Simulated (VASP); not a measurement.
# Si2Mo5 (Pmmm) in VASP: single point with PBE

Aim: the single point of Si2Mo5 with PBE.

Everything below comes from runs of VASP 6.6.1. Logs are shortened: lines on timing, memory, paths and dates and some standing lists are left out, and cuts for length are marked.

## 1. The cell of the first run

It takes space group Pmmm (No. 47, orthorhombic). Conventional cell: a = 4.522 Å, b = 4.606 Å, c = 6.772 Å, α = 90.00°, β = 90.00°, γ = 90.00°. Within 3.0 Å of Si (site symmetry mmm) lie 6 Mo at 2.30 to 2.53 Å. Si (site symmetry mmm) has 6 Mo at 2.24 to 2.30 Å within 3.0 Å. Within 3.0 Å of Mo (site symmetry mm2) lie 3 Si at 2.24 to 2.53 Å and 1 Mo at 2.29 Å. Within 3.0 Å of Mo (site symmetry mmm) lie 2 Si at 2.30 Å. Within 3.0 Å of Mo (site symmetry mmm) lie 2 Si at 2.26 Å. Mo (site symmetry mmm) has 2 Si at 2.30 Å within 3.0 Å.

The cell was generated, and may not be a known phase.

## 2. Single point, PBE

Input file INCAR:

```
SYSTEM = Si2Mo5
PREC = Accurate ; ENCUT = 500
EDIFF = 1E-6 ; ISMEAR = 0
SIGMA = 0.2 ; LREAL = .FALSE.
LASPH = .TRUE. ; NELM = 120
ALGO = Normal ; ISIF = 2
LWAVE = .FALSE. ; LCHARG = .TRUE.
GGA = PE ; LELF = .TRUE.
LVHAR = .TRUE. ; NBANDS = 48
GGA_COMPAT = .FALSE.
```

Input file KPOINTS:

```
Automatic mesh
0
G
  4 4 3
  0 0 0
```

Input file POSCAR:

```
Si2Mo5
1.0
    4.5216011796      0.0000000000      0.0000000000
    0.0000000000      4.6055640095      0.0000000000
    0.0000000000      0.0000000000      6.7717309486
Si Mo
2 5
Direct
    0.5000000000      0.0000000000      0.5000000000
    0.0000000000      0.0000000000      0.0000000000
    0.0000000000      0.0000000000      0.3311128071
    0.0000000000      0.0000000000      0.6688871929
    0.5000000000      0.5000000000      0.5000000000
    0.5000000000      0.0000000000      0.0000000000
    0.0000000000      0.5000000000      0.0000000000
```

Potentials or basis: VASP PAW PBE potentials, release 64 (Si, Mo_sv).

Command:

```bash
> cat potpaw_PBE.64/Si/POTCAR potpaw_PBE.64/Mo_sv/POTCAR > POTCAR
> mpirun -np 1 vasp_std > vasp.out
```

OUTCAR:

```text
SYSTEM = Si2Mo5
   PREC = Accurate
   ENCUT = 500
   EDIFF = 1E-6
   ISMEAR = 0
   LREAL = .FALSE.
   LASPH = .TRUE.
   NELM = 120
   ISIF = 2
   GGA = PE

 ion  position               nearest neighbor table
   1  0.500  0.000  0.500-   5 2.30   5 2.30   3 2.53   4 2.53   3 2.53   4 2.53
   2  0.000  0.000  0.000-   3 2.24   4 2.24   6 2.26   6 2.26   7 2.30   7 2.30
   3  0.000  0.000  0.331-   2 2.24   4 2.29   1 2.53   1 2.53   6 3.18   6 3.18   7 3.21   7 3.21
                             5 3.42   5 3.42   5 3.42   5 3.42
   4  0.000  0.000  0.669-   2 2.24   3 2.29   1 2.53   1 2.53   6 3.18   6 3.18   7 3.21   7 3.21
                             5 3.42   5 3.42   5 3.42   5 3.42
   5  0.500  0.500  0.500-   1 2.30   1 2.30   4 3.42   3 3.42   3 3.42   4 3.42   3 3.42   4 3.42
                             3 3.42   4 3.42
   6  0.500  0.000  0.000-   2 2.26   2 2.26   4 3.18   3 3.18   3 3.18   4 3.18   7 3.23   7 3.23
                             7 3.23   7 3.23
   7  0.000  0.500  0.000-   2 2.30   2 2.30   4 3.21   3 3.21   3 3.21   4 3.21   6 3.23   6 3.23
                             6 3.23   6 3.23

  LATTYP: Found a simple orthorhombic cell.
 ALAT       =     4.5216011796
 B/A-ratio  =     1.0185692693
 C/A-ratio  =     1.4976400349

  Lattice vectors:

 A1 = (   4.5216011796,   0.0000000000,   0.0000000000)
 A2 = (   0.0000000000,   4.6055640095,   0.0000000000)
 A3 = (   0.0000000000,   0.0000000000,   6.7717309486)

Analysis of symmetry for initial positions (statically):
=====================================================================
 Subroutine PRICEL returns:
 Original cell was already a primitive cell.

 Routine SETGRP: Setting up the symmetry group for a
 simple orthorhombic supercell.

 Subroutine GETGRP returns: Found  8 space group operations
 (whereof  8 operations were pure point group operations)
 out of a pool of  8 trial point group operations.

The static configuration has the point symmetry D_2h.

Analysis of symmetry for dynamics (positions and initial velocities):
=====================================================================
 Subroutine PRICEL returns:
 Original cell was already a primitive cell.

 Routine SETGRP: Setting up the symmetry group for a
 simple orthorhombic supercell.

 Subroutine GETGRP returns: Found  8 space group operations
 (whereof  8 operations were pure point group operations)
 out of a pool of  8 trial point group operations.

The dynamic configuration has the point symmetry D_2h.

 Subroutine INISYM returns: Found  8 space group operations
 (whereof  8 operations are pure point group operations),
 and found     1 'primitive' translations

----------------------------------------------------------------------------------------

                                     Primitive cell

  volume of cell :     141.0181

  direct lattice vectors                    reciprocal lattice vectors
     4.521601180  0.000000000  0.000000000     0.221160593  0.000000000  0.000000000
     0.000000000  4.605564010  0.000000000     0.000000000  0.217128673  0.000000000
     0.000000000  0.000000000  6.771730949     0.000000000  0.000000000  0.147672731

  length of vectors
     4.521601180  4.605564010  6.771730949     0.221160593  0.217128673  0.147672731

  position of ions in fractional coordinates (direct lattice)
     0.500000000  0.000000000  0.500000000
     0.000000000  0.000000000  0.000000000
     0.000000000  0.000000000  0.331112807
     0.000000000  0.000000000  0.668887193
     0.500000000  0.500000000  0.500000000
     0.500000000  0.000000000  0.000000000
     0.000000000  0.500000000  0.000000000

  ion indices of the primitive-cell ions
   primitive index   ion index
                 1           1
                 2           2
                 3           3
                 4           4
                 5           5
                 6           6
                 7           7

----------------------------------------------------------------------------------------

 KPOINTS: Automatic mesh

Automatic generation of k-mesh.
 Grid dimensions read from file:
 generate k-points for:    4    4    3

 Generating k-lattice:

  Cartesian coordinates                     Fractional coordinates (reciprocal lattice)
     0.055290148  0.000000000  0.000000000     0.250000000  0.000000000  0.000000000
     0.000000000  0.054282168  0.000000000     0.000000000  0.250000000  0.000000000
     0.000000000  0.000000000  0.049224244     0.000000000  0.000000000  0.333333333

  Length of vectors
     0.055290148  0.054282168  0.049224244

  Shift w.r.t. Gamma in fractional coordinates (k-lattice)
     0.000000000  0.000000000  0.000000000

 Subroutine IBZKPT returns following result:
 ===========================================

 Found     18 irreducible k-points:

 Following reciprocal coordinates:
            Coordinates               Weight
  0.000000  0.000000  0.000000      1.000000
  0.250000  0.000000  0.000000      2.000000
  0.500000  0.000000  0.000000      1.000000
  0.000000  0.250000  0.000000      2.000000
  0.250000  0.250000  0.000000      4.000000
  0.500000  0.250000  0.000000      2.000000
[... 10 lines left out ...]
  0.250000  0.500000  0.333333      4.000000
  0.500000  0.500000  0.333333      2.000000
   k-points           NKPTS =     18   k-points in BZ     NKDIM =     18   number of bands    NBANDS=     48
   number of dos      NEDOS =    301   number of ions     NIONS =      7
   total plane-waves  NPLWV =  64800
   dimension x,y,z NGX =    36 NGY =   36 NGZ =   50
   dimension x,y,z NGXF=    72 NGYF=   72 NGZF=  100
   ions per type =               2   5
   NGX,Y,Z   is equivalent  to a cutoff of  13.24, 12.99, 12.27 a.u.
   NGXF,Y,Z  is equivalent  to a cutoff of  26.47, 25.99, 24.55 a.u.
 SYSTEM =  Si2Mo5
   PREC   = accura    normal or accurate (medium, high low for compatibility)
   ISTART =      0    job   : 0-new  1-cont  2-samecut
   ICHARG =      2    charge: 1-file 2-atom 10-const
   ISPIN  =      1    spin polarized calculation?
   LNONCOLLINEAR =      F non collinear calculations
   LSORBIT =      F    spin-orbit coupling
   LASPH  =      T    aspherical Exc in radial PAW
   ENCUT  =  500.0 eV  36.75 Ry    6.06 a.u.   8.24  8.40 12.35*2*pi/ulx,y,z
   NELM   =    120;   NELMIN=  2; NELMDL= -5     # of ELM steps
   EDIFF  = 0.1E-05   stopping-criterion for ELM
   LREAL  =      F    real-space projection
   EDIFFG = 0.1E-04   stopping-criterion for IOM
   NSW    =      0    number of steps for IOM
   IBRION =     -1    ionic relax: 0-MD 1-quasi-New 2-CG
   NFREE  =      0    steps in history (QN), initial steepest desc. (CG)
   ISIF   =      2    stress and relaxation
   ISYM   =      2    0-nonsym 1-usesym 2-fastsym
   POTIM  = 0.5000    time-step for ionic-motion
   TEBEG  =    0.0;   TEEND  =   0.0 temperature during run
   PSTRESS=    0.0 pullay stress
   NELECT =      78.0000    total number of electrons
   NUPDOWN=      -1.0000    fix difference up-down
   EMIN   =  10.00;   EMAX   =-10.00  energy-range for DOS
   EFERMI =   0.00;   METHOD = LEGACY
   ISMEAR =     0;   SIGMA  =   0.20  broadening in eV -4-tet -1-fermi 0-gaus
   EFERMI_NEDOS =   21; number of points for ismear=-14 and -15
   IALGO  =     38    algorithm
   IMIX   =      4    mixing-type and parameters
     AMIX     =   0.40;   BMIX     =  1.00
     AMIX_MAG =   1.60;   BMIX_MAG =  1.00
  volume/ion in A,a.u.               =      20.15       135.95
  Fermi-wavevector in a.u.,A,eV,Ry     =   1.343842  2.539493 24.570904  1.805910
  Thomas-Fermi vector in A             =   2.471883
   LORBIT       =      0    0 simple, 1 ext, 2 COOP (PROOUT), +10 PAW based schemes
   GGA     = PE    functional components
   LHFCALC =     F    Hartree Fock is set to
   AEXX    =    0.0000 exact exchange contribution
   IVDW    =     0    specifies the selected vdW correction
   LEPSILON=     F    determine dielectric tensor
   LRPA    =     F    only Hartree local field effects (RPA)
 non-spin polarized calculation
 Gauss-broadening in eV      SIGMA  =   0.20
  energy-cutoff  :      500.00
  volume of cell :      141.02
 maximum number of plane-waves:      3604
 NGX is ok and might be reduce to    36

 number of electron      78.0000007 magnetization

 Free energy of the ion-electron system (eV)
  ---------------------------------------------------
  ext. energy  EPLUGINS =         0.00000000
  ---------------------------------------------------
  free energy    TOTEN  =       -55.40929149 eV

  energy without entropy =      -55.25001826  energy(sigma->0) =      -55.32965488

 E-fermi :   7.5795     XC(G=0): -11.0819

 val. band max:        7.5538270006   @ k =   0.5000   0.5000   0.0000
 cond. band min:       7.5869505141   @ k =   0.0000   0.0000   0.0000
 fundamental gap:      0.0331235135
 Fermi energy:         7.5794703599

 k-point     1 :       0.0000    0.0000    0.0000
  band No.  band energies     occupation
      1     -53.4339      2.00000
      2     -53.3915      2.00000
      3     -53.3665      2.00000
      4     -53.3370      2.00000
      5     -53.0713      2.00000
      6     -28.5538      2.00000
[... 40 lines left out ...]
     47       9.2448      0.00000
     48       9.8407      0.00000

 k-point     2 :       0.2500    0.0000    0.0000
  band No.  band energies     occupation
      1     -53.4316      2.00000
      2     -53.3903      2.00000
      3     -53.3673      2.00000
      4     -53.3392      2.00000
      5     -53.0713      2.00000
      6     -28.5584      2.00000
[... 40 lines left out ...]
     47       9.0529      0.00000
     48       9.8556      0.00000

 k-point     3 :       0.5000    0.0000    0.0000
  band No.  band energies     occupation
      1     -53.4293      2.00000
      2     -53.3890      2.00000
      3     -53.3681      2.00000
      4     -53.3416      2.00000
      5     -53.0713      2.00000
      6     -28.5629      2.00000
[... 754 lines left out ...]
     47       9.1586      0.00000
     48       9.4760      0.00000

 k-point    18 :       0.5000    0.5000    0.3333
  band No.  band energies     occupation
      1     -53.4257      2.00000
      2     -53.3919      2.00000
      3     -53.3676      2.00000
      4     -53.3416      2.00000
      5     -53.0715      2.00000
      6     -28.5520      2.00000
[... 40 lines left out ...]
     47       9.6560      0.00000
     48       9.7019      0.00000

------------------------ aborting loop because EDIFF is reached ----------------------------------------

  FORCE on cell =-STRESS in cart. coord.  units (eV):
  Direction    XX          YY          ZZ          XY          YZ          ZX
  --------------------------------------------------------------------------------------
  -------------------------------------------------------------------------------------
  Total        0.1900012      0.1230002      0.2984618      0.0000000      0.0000000      0.0000000
  in kB        2.1586993      1.3974674      3.3909752      0.0000000      0.0000000      0.0000000
  external PRESSURE =       2.3157140 kB  Pullay stress =       0.0000000 kB

 VOLUME and BASIS-vectors are now :
 -----------------------------------------------------------------------------
  energy-cutoff  :      500.00
  volume of cell :      141.02
      direct lattice vectors                 reciprocal lattice vectors
     4.521601180  0.000000000  0.000000000     0.221160593  0.000000000  0.000000000
     0.000000000  4.605564010  0.000000000     0.000000000  0.217128673  0.000000000
     0.000000000  0.000000000  6.771730949     0.000000000  0.000000000  0.147672731

 POSITION                                       TOTAL-FORCE (eV/Angst)
 -----------------------------------------------------------------------------------
      2.26080      0.00000      3.38587         0.000000     -0.000000      0.000000
      0.00000      0.00000      0.00000         0.000000     -0.000000      0.000000
      0.00000      0.00000      2.24221         0.000000      0.000000     -0.113497
      0.00000      0.00000      4.52952        -0.000000      0.000000      0.113497
      2.26080      2.30278      3.38587         0.000000     -0.000000      0.000000
      2.26080      0.00000      0.00000         0.000000     -0.000000      0.000000
      0.00000      2.30278      0.00000         0.000000     -0.000000      0.000000
 -----------------------------------------------------------------------------------
    total drift:                                0.000000      0.000000     -0.000000

  FREE ENERGIE OF THE ION-ELECTRON SYSTEM (eV)
  ---------------------------------------------------
  free  energy   TOTEN  =       -55.4092914870 eV

  energy  without entropy=      -55.2500182632  energy(sigma->0) =      -55.32965488
```

Run time: 2.1 min. Hardware: 1 thread of Intel Xeon 8481C, shared host; peak memory 0.28 GiB.

What came out:

| Property | Result |
| --- | --- |
| Free energy | -55.4093 eV |
| Pressure | 0.2 GPa |
| Largest force | 0.113 eV/Å |
| Band gap on the k mesh | zero (bands 39 and 40 overlap by 0.37 eV) |

Forces on the atoms (eV/Å):
```
Si   0.000  0.000  0.000
Si   0.000  0.000  0.000
Mo   0.000  0.000 -0.113
Mo   0.000  0.000  0.113
Mo   0.000  0.000  0.000
Mo   0.000  0.000  0.000
Mo   0.000  0.000  0.000
```

Levels at points of the mesh, in eV from the Fermi level:
| k point | band 35 | band 36 | band 37 | band 38 | band 39 | band 40 | band 41 | band 42 | band 43 | band 44 |
| --- | --- | --- | --- | --- | --- | --- | --- | --- | --- | --- |
| (0.00, 0.00, 0.00) | -0.80 | -0.66 | -0.65 | -0.19 | -0.19 | -0.16 | 0.01 | 0.47 | 0.72 | 0.81 |
| (0.50, 0.00, 0.00) | -1.31 | -1.28 | -0.90 | -0.31 | -0.24 | 0.13 | 0.26 | 0.41 | 0.42 | 0.60 |
| (0.00, 0.50, 0.00) | -1.22 | -0.81 | -0.53 | -0.31 | -0.14 | 0.19 | 0.22 | 0.56 | 0.57 | 0.63 |
| (0.50, 0.50, 0.00) | -0.77 | -0.67 | -0.64 | -0.56 | -0.42 | -0.03 | 0.23 | 0.48 | 0.59 | 0.86 |

The gap in the log of VASP goes by the Fermi energy; the results here count the filled bands.